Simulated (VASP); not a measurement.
Input of a VASP 6.6.1 run:

File INCAR:

```
PREC = Accurate ; ENCUT = 600
EDIFF = 1E-6 ; ISMEAR = 0
SIGMA = 0.1 ; LREAL = False
LASPH = True ; NELM = 100
ALGO = Fast ; ISIF = 3
LWAVE = False ; LCHARG = False
GGA = PE ; IBRION = 2
NSW = 100 ; EDIFFG = -0.01
```

Contents of KPOINTS:

```
Automatic mesh
0
Gamma
  18 18 16
```

Contents of POSCAR:

```
ZnAu
1.0
    3.5148114100      0.0000000000      0.0000000000
   -1.7574057050      3.0439159706      0.0000000000
    0.0000000000      0.0000000000      3.3855307302
Zn Au
1 1
Direct
    0.0000000000      0.0000000000      0.0000000000
    0.6666666667      0.3333333333      0.5000000000
```

Potentials or basis: VASP PAW PBE potentials, release 64 (Zn, Au).

Launch:

```bash
$ cat potpaw_PBE.64/Zn/POTCAR potpaw_PBE.64/Au/POTCAR > POTCAR
$ mpirun -np 1 vasp_std > vasp.out
```

Task: What does it give for the relaxed cell?

Result: a = 3.523 Å, b = 3.523 Å, c = 3.394 Å, α = 90.00°, β = 90.00°, γ = 120.00°.

Task: What does it give for the band gap on the k mesh?

Result: Zero (an odd number of electrons rules out a gap without spin polarisation).

Final structure:
```
CELL_PARAMETERS angstrom
3.52292 0.00000 0.00000
-1.76146 3.05094 0.00000
0.00000 0.00000 3.39421
ATOMIC_POSITIONS crystal
Zn 0.00000 0.00000 0.00000
Au 0.66667 0.33333 0.50000
```

Caveat: spin-orbit coupling is left out, which moves the levels of the heavy elements.

Cost: the PBE cell relaxation behind this (2 atoms in its input) took 3.3 min on one MPI rank of Intel Xeon 6975P-C (Granite Rapids). The host was shared with other jobs, which can slow a run.
